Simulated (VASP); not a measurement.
The system is MnO2.

```xyz
6
Lattice="4.3983 0.0000 0.0000 0.0000 4.3983 0.0000 0.0000 0.0000 2.8730" Properties=species:S:1:pos:R:3 pbc="T T T"
Mn    0.0000    0.0000    0.0000
Mn    2.1991    2.1991    1.4365
O     1.3421    1.3421    0.0000
O     0.8570    3.5413    1.4365
O     3.0562    3.0562    0.0000
O     3.5413    0.8570    1.4365
```

Base run:

* Program: VASP 6.6.1
* Functional: PBE
* Potentials or basis: VASP PAW PBE potentials, release 64 (Mn_pv, O)
* Cutoff: 520 eV
* k mesh: 6 × 6 × 10
* Occupations: fermi-dirac, width 0.05 eV
* Spin: no spin polarisation
* Hubbard terms: Mn d U = 4.0 eV

Its results: band gap on the k mesh zero (bands 25 and 26 overlap by 1.22 eV); pressure -0.3 GPa; largest force 0.777 eV/Å.

Task: The run is repeated on the same cell with these changes: functional from PBE to r2SCAN; hubbard terms from Mn d U = 4.0 eV to none. What comes out?

Result: Band gap on the k mesh zero (bands 25 and 26 overlap by 0.92 eV); pressure -13.0 GPa; largest force 0.298 eV/Å.

Several settings changed at once.

Caveats: the run has no spin polarisation; U without spin polarisation on a metal has little footing (at least some runs); the cell stands under tension (at least some runs); the PAW data sets were made with another functional, which shifts forces and pressure a little (at least some runs); semilocal functionals often make such compounds metallic where correlation or magnetic order opens a gap, which also shifts bond lengths (at least some runs).

Wall time of the runs with 6 atoms in the input: PBE+U single point, 3.2 min; r2SCAN single point, 6.2 min. They ran on one MPI rank of Intel Xeon 6975P-C (Granite Rapids). Launch command: `mpirun -np 1 vasp_std > vasp.out`. The times give a sense of scale, and aren't a controlled comparison. The hosts were shared with other jobs.
